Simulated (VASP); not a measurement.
Here is a VASP 6.6.1 calculation.

INCAR

```
PREC     = Accurate       # precision mode
ENCUT    = 520            # plane-wave cutoff, eV
EDIFF    = 1E-7           # SCF threshold, eV
ISMEAR   = 0              # smearing method
SIGMA    = 0.05           # smearing width, eV
LREAL    = F              # projectors in reciprocal space
LASPH    = T              # aspherical terms in the spheres
NELM     = 60             # most SCF steps
ALGO     = Normal         # electronic algorithm
ISIF     = 2              # what is computed and relaxed
LWAVE    = F              # write WAVECAR
LCHARG   = F              # write CHGCAR
GGA      = PE             # functional
NBANDS   = 28             # bands
```

KPOINTS

```
regular mesh
0
Gamma
  8 8 8
```

The input POSCAR:

```
SrTiO3
1.0
    3.9364094381      0.0000000000      0.0000000000
    0.0000000000      3.9364094381      0.0000000000
    0.0000000000      0.0000000000      3.9364094381
Sr Ti O
1 1 3
Direct
   -0.0459115954      0.0000000000      0.0000000000
    0.5682112654      0.5000000000      0.5000000000
    0.0056959412      0.5000000000      0.5000000000
    0.5208318016      0.0000000000      0.5000000000
    0.5208318016      0.5000000000      0.0000000000
```

Potentials or basis: VASP PAW PBE potentials, release 64 (Sr_sv, Ti_sv, O).

The run is started by

```bash
$ cat potpaw_PBE.64/Sr_sv/POTCAR potpaw_PBE.64/Ti_sv/POTCAR potpaw_PBE.64/O/POTCAR > POTCAR
$ mpirun -np 1 vasp_std > vasp.out
```

Q: Predict the largest force.

A: 3.141 eV/Å.

Q: Predict the pressure.

A: 7.4 GPa.

Forces on the atoms (eV/Å):
```
Sr   1.357  0.000  0.000
Ti  -3.141  0.000  0.000
O    1.893  0.000  0.000
O   -0.054  0.000  0.000
O   -0.054  0.000  0.000
```

Caveat: the cell differs from its parent crystal (atoms displaced along several vibrational modes); the stress differs along the axes, from 5 to 13 GPa; forces of over 1 eV/Å act on the atoms, so gaps and moduli don't describe the material at rest.

Cost: the PBE single point behind this (5 atoms in its input) took 2.4 min (wall time) on one MPI rank of Intel Xeon Platinum 8488C (Sapphire Rapids). The host was shared with other jobs, which can slow a run.
